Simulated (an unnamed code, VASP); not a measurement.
**PtSe2: VASP beside the unnamed code**

```
Pt Se
1.0
     3.72130    0.00000    0.00000
    -1.86065    3.22274    0.00000
     0.00000    0.00000   30.06206
Pt Se
1 2
Direct
  0.00000 0.00000 0.29938
  0.33333 0.66667 0.34290
  0.66667 0.33333 0.25586
```

Change from the starting cell: hydrostatic strain +0.5%.

Alike in both runs: task single point; functional HSE06; k mesh 6 × 6 × 1; no spin polarisation.

|  | VASP | unnamed code |
| --- | --- | --- |
| version | VASP 6.6.1 | unnamed code |
| potentials or method | VASP PAW PBE potentials, release 64 (Pt, Se) | plane waves, PAW |
| plane-wave cutoff (eV) | 520 | 420 |
| occupations | gaussian, width 0.01 eV | fixed |
| valence electrons in the cell | 22 | 50 |

```csv
,VASP,unnamed code,unnamed code less VASP
gap on the k mesh at the Fermi level (eV),2.22,2.24,+0.015
rms of the force components (eV/Å),0.135,0.127,-0.0075
```

Atom by atom the forces differ by 0.007 eV/Å (rms over components). VASP's potentials hold 22 valence electrons a cell and the unnamed code's 50, so a difference there can come from the potentials and not from the codes. The unnamed code's warnings: stress exchange threshold loose, stress scf threshold loose.

Spin-orbit coupling is off throughout.

Run times:

- unnamed code: 166 s of wall time on 4 threads of an Arm Neoverse V2, started by `dft run input.yaml --threads 4 --pin off --max-ram 5529MiB --backend cpu --events-out ev --progress --plain --runs-dir out`.

Each run was timed once on a host shared with other jobs, which can slow it. A time includes anything else that the run computed. The unnamed code was a development build.
